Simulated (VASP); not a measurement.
Runs of VASP 6.6.1 on In. The structure is that of space group P6_3/mmc (No. 194), or close to it. The cells are those of the table. This isn't the form of In at room conditions, which is tetragonal.

```tsv
task	cell	gap on the mesh (eV)	pressure (GPa)
relaxation of cell and atoms	relaxed to 60 GPa from a = 3.335, b = 3.335, c = 5.509 Å, angles 90.0, 90.0, 120.0°, 2 atoms	none	60.0
relaxation of cell and atoms	relaxed from a = 3.335, b = 3.335, c = 5.509 Å, angles 90.0, 90.0, 120.0°, 2 atoms	none	0.0
single point	a = 2.948, b = 2.948, c = 4.775 Å, angles 90.0, 90.0, 120.0°, 2 atoms	none	(a)
single point	a = 3.083, b = 3.083, c = 4.925 Å, angles 90.0, 90.0, 120.0°, 2 atoms	none	20.0
single point	a = 3.367, b = 3.367, c = 5.262 Å, angles 90.0, 90.0, 120.0°, 2 atoms	none	0.0
```

Alike in all rows: level PBEsol; potentials or basis VASP PAW PBE potentials, release 64 (In_d); no spin polarisation; k mesh 6 × 6 × 3; cutoff (eV) 500; smearing fermi-dirac 0.1 eV.

Task: Fill in the values left out.

Result: (a) 40.1.

Caveats: all runs use coarse meshes; the PAW data sets were made with another functional, which shifts forces and pressure a little; spin-orbit coupling is left out, which moves the levels of the heavy elements; the cell is relaxed towards a set pressure, so the run minimises the enthalpy, not the energy (at least some runs).

A k mesh can miss the band edges, and the runs leave out spin-orbit coupling on In.

A gap of «none» marks levels without a gap at the run's occupations.

Wall times with 2 atoms in the input: PBEsol single point (3 runs), 8.3 to 24 s each; PBEsol cell relaxation (2 runs), 35 to 69 s each. They ran on one MPI rank of Intel Xeon (Emerald Rapids) or Intel Xeon 8481C. Launch command: `mpirun -np 1 vasp_std > vasp.out`. The times give a sense of scale, and aren't a controlled comparison. The hosts were shared with other jobs, which can slow a run.
